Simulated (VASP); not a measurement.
Crystal: SrTe.

```xyz
2
Lattice="0.0000 3.3528 3.3528 3.3528 0.0000 3.3528 3.3528 3.3528 0.0000" Properties=species:S:1:pos:R:3 pbc="T T T"
Sr    0.0000    0.0000    0.0000
Te    3.3528    3.3528    3.3528
```

Program: VASP 6.6.1. Alike in all runs: task single point; no spin polarisation; cell as given.

Question: Order these runs on this cell by their band gap on the k mesh, lowest first.
A. level LDA; potentials or basis VASP PAW LDA potentials, release 64 (Sr_sv, Te); k mesh 2 × 2 × 2; cutoff (eV) 500; smearing gaussian 0.01 eV
B. level PBE; potentials or basis VASP PAW PBE potentials, release 64 (Sr_sv, Te); k mesh 4 × 4 × 4; cutoff (eV) 500; smearing methfessel-paxton 0.05 eV
C. level PBE-based screened hybrid with 15 % exact exchange; potentials or basis VASP PAW PBE potentials, release 64 (Sr_sv, Te); k mesh 4 × 4 × 4; cutoff (eV) 400; smearing gaussian 0.01 eV; grid for exact exchange (PRECFOCK) Normal; share of exact exchange 0.15; screening parameter 0.1 1/Å
D. level PBE-based global hybrid with 40 % exact exchange; potentials or basis VASP PAW PBE potentials, release 64 (Sr_sv, Te); k mesh 4 × 4 × 4; cutoff (eV) 400; smearing gaussian 0.01 eV; grid for exact exchange (PRECFOCK) Normal; share of exact exchange 0.4

Answer: A (1.42 eV), B (1.74 eV), C (2.36 eV), D (4.09 eV).

Caveats: some runs use coarse meshes; spin-orbit coupling is left out, which moves the levels of the heavy elements.

A k mesh can miss the band edges.

Run times: 4 timed runs behind this (inputs of 2 atoms) took 6.4 s to 4.1 min of wall time each, on one MPI rank of Intel Xeon Platinum 8488C (Sapphire Rapids). For example: LDA single point, 6.4 s; PBE single point, 8.2 s. Launch command: `mpirun -np 1 vasp_std > vasp.out`. This isn't a like-for-like benchmark. The hosts were shared with other jobs.
